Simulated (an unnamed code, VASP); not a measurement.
# KCl: VASP beside the unnamed code

```
CELL_PARAMETERS angstrom
0.00000 3.13410 3.13410
3.13410 0.00000 3.13410
3.13410 3.13410 0.00000
ATOMIC_POSITIONS crystal
K 0.00000 0.00000 0.00000
Cl 0.50000 0.50000 0.50000
```

Alike in both runs: task relaxation of cell and atoms; functional LDA; k mesh 6 × 6 × 6; occupations gaussian, width 0.02 eV; no spin polarisation.

|  | VASP | unnamed code |
| --- | --- | --- |
| version | VASP 6.6.1 | unnamed code |
| potentials or method | VASP PAW LDA potentials, release 64 (K_sv, Cl), cutoff 500 eV | scalar-relativistic, plane waves, PAW |
| valence electrons in the cell | 16 | 16 |

```csv
,VASP,unnamed code,unnamed code less VASP
"gap on the k mesh at the Fermi level, each at its own relaxed structure (eV)",5.10,5.11,+0.008
relaxed volume (Å³/atom),28.15,28.07,-0.080
relaxed cell length with the largest relative difference (Å),4.302,4.298,-0.0041
```

LDA's correlation is that of Perdew and Zunger in VASP and of Perdew and Wang (1992) in the unnamed code.

How long it took:

|  | VASP | unnamed code |
| --- | --- | --- |
| wall time | not given | 1.1 s |
| run on | 1 core | 4 threads |
| processor | Intel Xeon 8259CL | Intel Xeon 6975P-C (Granite Rapids) |
| launch command | `mpirun -np 1 vasp_std > vasp.out` | `dft run input.yaml --threads 4 --pin off --max-ram 10240MiB --backend cpu --events-out ev --progress --plain --runs-dir out` |

Each time is that of a single run on a host shared with other jobs, which can slow it. The unnamed code's time covers its whole relaxation, of 5 steps. The unnamed code was a development build.
